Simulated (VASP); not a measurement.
# Ta (Fd-3m) in VASP: further runs

The runs below take Ta through electric field gradients, with PBE.

Program: VASP 6.6.1. These are calculated values, not measurements. Logs are shortened: lines on timing, memory, paths and dates and some standing lists are left out, and cuts for length are marked.

## Step 1: The cell of the first run

The structure is cubic, space group Fd-3m (No. 227). The conventional cell has a = 6.003 Å, b = 6.003 Å, c = 6.003 Å, α = 90.00°, β = 90.00°, γ = 90.00°. Ta (site symmetry -43m) has 4 Ta at 2.60 Å within 3.4 Å.

## Step 2: Electric field gradients, PBE (volume scaled by 0.95)

File INCAR:

```
PREC = Accurate ; ENCUT = 520
EDIFF = 1E-8 ; ISMEAR = -1
SIGMA = 0.03 ; LREAL = False
LASPH = True ; NELM = 100
ALGO = Normal ; ISIF = 2
LWAVE = False ; LCHARG = False
GGA = PE ; LEFG = True
NBANDS = 18
```

File KPOINTS:

```
Automatic mesh
0
Gamma
  9 9 9
```

File POSCAR:

```
Ta
1.0
    0.0000000000      3.0015388741      3.0015388741
    3.0015388741      0.0000000000      3.0015388741
    3.0015388741      3.0015388741      0.0000000000
Ta
2
Direct
    0.0000000000      0.0000000000      0.0000000000
    0.2500000000      0.2500000000      0.2500000000
```

Potentials or basis: VASP PAW PBE potentials, release 64 (Ta_pv).

Command:

```bash
cat potpaw_PBE.64/Ta_pv/POTCAR > POTCAR
mpirun -np 1 vasp_std > vasp.out
```

OUTCAR:

```text
PREC = Accurate
   ENCUT = 520
   EDIFF = 1E-8
   ISMEAR = -1
   LREAL = False
   LASPH = True
   NELM = 100
   ISIF = 2
   GGA = PE

 ion  position               nearest neighbor table
   1  0.000  0.000  0.000-   2 2.60   2 2.60   2 2.60   2 2.60
   2  0.250  0.250  0.250-   1 2.60   1 2.60   1 2.60   1 2.60

  LATTYP: Found a face centered cubic cell.
 ALAT       =     6.0030777482

  Lattice vectors:

 A1 = (   0.0000000000,   3.0015388741,   3.0015388741)
 A2 = (   3.0015388741,   0.0000000000,   3.0015388741)
 A3 = (   3.0015388741,   3.0015388741,   0.0000000000)

Analysis of symmetry for initial positions (statically):
=====================================================================
 Subroutine PRICEL returns:
 Original cell was already a primitive cell.

 Routine SETGRP: Setting up the symmetry group for a
 face centered cubic supercell.

 Subroutine GETGRP returns: Found 48 space group operations
 (whereof 24 operations were pure point group operations)
 out of a pool of 48 trial point group operations.

The static configuration has the point symmetry T_d .
 The point group associated with its full space group is O_h .

Analysis of symmetry for dynamics (positions and initial velocities):
=====================================================================
 Subroutine PRICEL returns:
 Original cell was already a primitive cell.

 Routine SETGRP: Setting up the symmetry group for a
 face centered cubic supercell.

 Subroutine GETGRP returns: Found 48 space group operations
 (whereof 24 operations were pure point group operations)
 out of a pool of 48 trial point group operations.

The dynamic configuration has the point symmetry T_d .
 The point group associated with its full space group is O_h .

 Subroutine INISYM returns: Found 48 space group operations
 (whereof 24 operations are pure point group operations),
 and found     1 'primitive' translations

----------------------------------------------------------------------------------------

                                     Primitive cell

  volume of cell :      54.0831

  direct lattice vectors                    reciprocal lattice vectors
     0.000000000  3.001538874  3.001538874    -0.166581217  0.166581217  0.166581217
     3.001538874  0.000000000  3.001538874     0.166581217 -0.166581217  0.166581217
     3.001538874  3.001538874  0.000000000     0.166581217  0.166581217 -0.166581217

  length of vectors
     4.244816984  4.244816984  4.244816984     0.288527132  0.288527132  0.288527132

  position of ions in fractional coordinates (direct lattice)
     0.000000000  0.000000000  0.000000000
     0.250000000  0.250000000  0.250000000

  ion indices of the primitive-cell ions
   primitive index   ion index
                 1           1
                 2           2

----------------------------------------------------------------------------------------

 KPOINTS: Automatic mesh

Automatic generation of k-mesh.
 Grid dimensions read from file:
 generate k-points for:    9    9    9

 Generating k-lattice:

  Cartesian coordinates                     Fractional coordinates (reciprocal lattice)
    -0.018509024  0.018509024  0.018509024     0.111111111  0.000000000  0.000000000
     0.018509024 -0.018509024  0.018509024     0.000000000  0.111111111  0.000000000
     0.018509024  0.018509024 -0.018509024     0.000000000  0.000000000  0.111111111

  Length of vectors
     0.032058570  0.032058570  0.032058570

  Shift w.r.t. Gamma in fractional coordinates (k-lattice)
     0.000000000  0.000000000  0.000000000

 Subroutine IBZKPT returns following result:
 ===========================================

 Found     35 irreducible k-points:

 Following reciprocal coordinates:
            Coordinates               Weight
  0.000000  0.000000  0.000000      1.000000
  0.111111  0.000000  0.000000      8.000000
  0.222222  0.000000  0.000000      8.000000
  0.333333  0.000000  0.000000      8.000000
  0.444444  0.000000  0.000000      8.000000
  0.111111  0.111111  0.000000      6.000000
[... 16 lines left out ...]
 -0.333333  0.333333  0.000000     12.000000
  0.444444  0.444444  0.000000      6.000000
 [... further k-points ...]
   k-points           NKPTS =     35   k-points in BZ     NKDIM =     35   number of bands    NBANDS=     18
   number of dos      NEDOS =    301   number of ions     NIONS =      2
   total plane-waves  NPLWV =  32768
   dimension x,y,z NGX =    32 NGY =   32 NGZ =   32
   dimension x,y,z NGXF=    64 NGYF=   64 NGZF=   64
   ions per type =               2
   NGX,Y,Z   is equivalent  to a cutoff of  12.53, 12.53, 12.53 a.u.
   NGXF,Y,Z  is equivalent  to a cutoff of  25.07, 25.07, 25.07 a.u.
 SYSTEM =  unknown system
   PREC   = accura    normal or accurate (medium, high low for compatibility)
   ISTART =      0    job   : 0-new  1-cont  2-samecut
   ICHARG =      2    charge: 1-file 2-atom 10-const
   ISPIN  =      1    spin polarized calculation?
   LNONCOLLINEAR =      F non collinear calculations
   LSORBIT =      F    spin-orbit coupling
   LASPH  =      T    aspherical Exc in radial PAW
   ENCUT  =  520.0 eV  38.22 Ry    6.18 a.u.   7.89  7.89  7.89*2*pi/ulx,y,z
   NELM   =    100;   NELMIN=  2; NELMDL= -5     # of ELM steps
   EDIFF  = 0.1E-07   stopping-criterion for ELM
   LREAL  =      F    real-space projection
   EDIFFG = 0.1E-06   stopping-criterion for IOM
   NSW    =      0    number of steps for IOM
   IBRION =     -1    ionic relax: 0-MD 1-quasi-New 2-CG
   NFREE  =      0    steps in history (QN), initial steepest desc. (CG)
   ISIF   =      2    stress and relaxation
   ISYM   =      2    0-nonsym 1-usesym 2-fastsym
   POTIM  = 0.5000    time-step for ionic-motion
   TEBEG  =    0.0;   TEEND  =   0.0 temperature during run
   PSTRESS=    0.0 pullay stress
   NELECT =      22.0000    total number of electrons
   NUPDOWN=      -1.0000    fix difference up-down
   EMIN   =  10.00;   EMAX   =-10.00  energy-range for DOS
   EFERMI =   0.00;   METHOD = LEGACY
   ISMEAR =    -1;   SIGMA  =   0.03  broadening in eV -4-tet -1-fermi 0-gaus
   EFERMI_NEDOS =   21; number of points for ismear=-14 and -15
   IALGO  =     38    algorithm
   IMIX   =      4    mixing-type and parameters
     AMIX     =   0.40;   BMIX     =  1.00
     AMIX_MAG =   1.60;   BMIX_MAG =  1.00
  volume/ion in A,a.u.               =      27.04       182.49
  Fermi-wavevector in a.u.,A,eV,Ry     =   1.213003  2.292243 20.019278  1.471375
  Thomas-Fermi vector in A             =   2.348469
   LORBIT       =      0    0 simple, 1 ext, 2 COOP (PROOUT), +10 PAW based schemes
   GGA     = PE    functional components
   LHFCALC =     F    Hartree Fock is set to
   AEXX    =    0.0000 exact exchange contribution
   IVDW    =     0    specifies the selected vdW correction
   LEPSILON=     F    determine dielectric tensor
   LRPA    =     F    only Hartree local field effects (RPA)
 non-spin polarized calculation
  energy-cutoff  :      520.00
  volume of cell :       54.08
 maximum number of plane-waves:      1469
   NGX = 15   NGY = 15   NGZ = 15

 number of electron      21.9999997 magnetization

 Free energy of the ion-electron system (eV)
  ---------------------------------------------------
  ext. energy  EPLUGINS =         0.00000000
  ---------------------------------------------------
  free energy    TOTEN  =       -17.82963269 eV

  energy without entropy =      -17.81730951  energy(sigma->0) =      -17.82347110

 E-fermi :   2.2838     XC(G=0): -10.2305

 val. band max:        2.2767864139   @ k =   0.4444   0.2222   0.0000
 cond. band min:       2.2942829504   @ k =  -0.4444   0.3333   0.1111
 fundamental gap:      0.0174965366
 Fermi energy:         2.2837713565

 k-point     1 :       0.0000    0.0000    0.0000
  band No.  band energies     occupation
      1     -31.8307      2.00000
      2     -31.8307      2.00000
      3     -31.8307      2.00000
      4     -30.9211      2.00000
      5     -30.9211      2.00000
      6     -30.9211      2.00000
[... 10 lines left out ...]
     17       8.4174      0.00000
     18      12.3964      0.00000

 k-point     2 :       0.1111    0.0000    0.0000
  band No.  band energies     occupation
      1     -31.8437      2.00000
      2     -31.8437      2.00000
      3     -31.8294      2.00000
      4     -30.9244      2.00000
      5     -30.9071      2.00000
      6     -30.9071      2.00000
[... 10 lines left out ...]
     17       8.3678      0.00000
     18      12.0993      0.00000
[... 442 lines left out ...]
 k-point    24 :       0.4444    0.4444    0.0000
  band No.  band energies     occupation
      1     -32.0277      2.00000
      2     -32.0277      2.00000
      3     -31.4704      2.00000
      4     -31.3140      2.00000
      5     -30.7076      2.00000
      6     -30.7076      2.00000
[... 10 lines left out ...]
     17       8.1460      0.00000
     18       8.1463      0.00000

 [... further k-points ...]
[... 5 lines left out ...]
  --------------------------------------------------------------------------------------
  -------------------------------------------------------------------------------------
  Total        1.3470406      1.3470406      1.3470406      0.0000000     -0.0000000     -0.0000000
  in kB       39.9051884     39.9051884     39.9051884      0.0000000     -0.0000000     -0.0000000
  external PRESSURE =      39.9051884 kB  Pullay stress =       0.0000000 kB

 VOLUME and BASIS-vectors are now :
 -----------------------------------------------------------------------------
  energy-cutoff  :      520.00
  volume of cell :       54.08
      direct lattice vectors                 reciprocal lattice vectors
     0.000000000  3.001538874  3.001538874    -0.166581217  0.166581217  0.166581217
     3.001538874  0.000000000  3.001538874     0.166581217 -0.166581217  0.166581217
     3.001538874  3.001538874  0.000000000     0.166581217  0.166581217 -0.166581217

 POSITION                                       TOTAL-FORCE (eV/Angst)
 -----------------------------------------------------------------------------------
      0.00000      0.00000      0.00000        -0.000000     -0.000000     -0.000000
      1.50077      1.50077      1.50077         0.000000      0.000000      0.000000
 -----------------------------------------------------------------------------------
    total drift:                               -0.000000     -0.000000      0.000000

  FREE ENERGIE OF THE ION-ELECTRON SYSTEM (eV)
  ---------------------------------------------------
  free  energy   TOTEN  =       -17.8296326937 eV

  energy  without entropy=      -17.8173095069  energy(sigma->0) =      -17.82347110

 Electric field gradients (V/A^2)
---------------------------------------------------------------------
 ion       V_xx      V_yy      V_zz      V_xy      V_xz      V_yz
---------------------------------------------------------------------
   1      -0.000    -0.000    -0.000    -0.001    -0.001    -0.001
   2      -0.000    -0.000     0.000    -0.001    -0.001    -0.001
---------------------------------------------------------------------

 Electric field gradients after diagonalization (V/A^2)
 (convention: |V_zz| > |V_xx| > |V_yy|)
----------------------------------------------------------------------
 ion       V_xx      V_yy      V_zz     asymmetry (V_yy - V_xx)/ V_zz
----------------------------------------------------------------------
   1       0.001     0.001    -0.001       0.000
   2       0.001     0.001    -0.001       0.000
----------------------------------------------------------------------

           NMR quadrupolar parameters

 Cq : quadrupolar parameter    Cq=e*Q*V_zz/h
 eta: asymmetry parameters     (V_yy - V_xx)/ V_zz
 Q  : nuclear electric quadrupole moment in mb (millibarn)
----------------------------------------------------------------------
 ion       Cq(MHz)       eta       Q (mb)
----------------------------------------------------------------------
   1      -0.000       0.000       1.000
   2      -0.000       0.000       1.000
----------------------------------------------------------------------
```

Run time: 40 s. Hardware: 1 thread of Intel Xeon 8259CL, shared host; peak memory 0.18 GiB.

What came out:

| Property | Result |
| --- | --- |
| Free energy | -17.8296 eV |
| Pressure | 4.0 GPa |
| Band gap on the k mesh | zero (band 11 reaches 2.64 eV, above the bottom of band 12 at 1.99 eV) |

Caveat: without QUAD_EFG the Cq values of the log hold for a quadrupole moment of 1 mb, not for the nuclei; spin-orbit coupling is left out, which moves the levels of the heavy elements.

(Part 1 of 3 ends here.)
